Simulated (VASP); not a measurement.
Here is a VASP 6.6.1 calculation.

File INCAR:

```
SYSTEM = HgH3Pb
PREC     = Accurate       ! precision mode
ENCUT    = 500            ! plane-wave cutoff, eV
EDIFF    = 1E-6           ! SCF threshold, eV
ISMEAR   = 0              ! smearing method
SIGMA    = 0.1            ! smearing width, eV
LREAL    = .False.        ! projectors in reciprocal space
LASPH    = .True.         ! aspherical terms in the spheres
NELM     = 120            ! most SCF steps
ALGO     = Normal         ! electronic algorithm
ISIF     = 2              ! what is computed and relaxed
LWAVE    = .False.        ! write WAVECAR
LCHARG   = .False.        ! write CHGCAR
GGA      = PE             ! functional
NBANDS   = 22             ! bands
GGA_COMPAT= .False.
```

Contents of KPOINTS:

```
regular mesh
0
Gamma
  4 4 4
  0 0 0
```

File POSCAR:

```
HgH3Pb
1.0
    4.1151173018      0.0000000000      0.0000000000
    0.0000000000      4.1151173018      0.0000000000
    0.0000000000      0.0000000000      4.4940208724
Hg H Pb
1 3 1
Direct
    0.5000000000      0.5000000000      0.5838678908
    0.5000000000      0.5000000000      0.9759951714
    0.0000000000      0.5000000000      0.3808729505
    0.5000000000      0.0000000000      0.3808729505
    0.0000000000      0.0000000000      0.1383910368
```

Potentials or basis: VASP PAW PBE potentials, release 64 (Hg, H, Pb_d).

The run is started by

```sh
$ cat potpaw_PBE.64/Hg/POTCAR potpaw_PBE.64/H/POTCAR potpaw_PBE.64/Pb_d/POTCAR > POTCAR
$ mpirun -np 1 vasp_std > vasp.out
```

Q: Predict the largest force.

A: 0.056 eV/Å.

Q: What does it give for the band gap on the k mesh?

A: Zero (an odd number of electrons rules out a gap without spin polarisation).

Stress tensor (GPa, compression positive):
```
-0.17  0.00  0.00
 0.00 -0.17  0.00
 0.00  0.00  0.28
```

Caveat: the k points lie up to 0.38 Å⁻¹ apart, too coarse for converged energies and pressures of a metal; spin-orbit coupling is left out, which moves the levels of the heavy elements; an odd number of electrons without spin polarisation forces a metal; a magnetic or distorted state may lie lower.

The PBE single point behind this (5 atoms in its input) took 13 s of wall time on one MPI rank of Intel Xeon 8481C. The host was shared, so the time is rough.
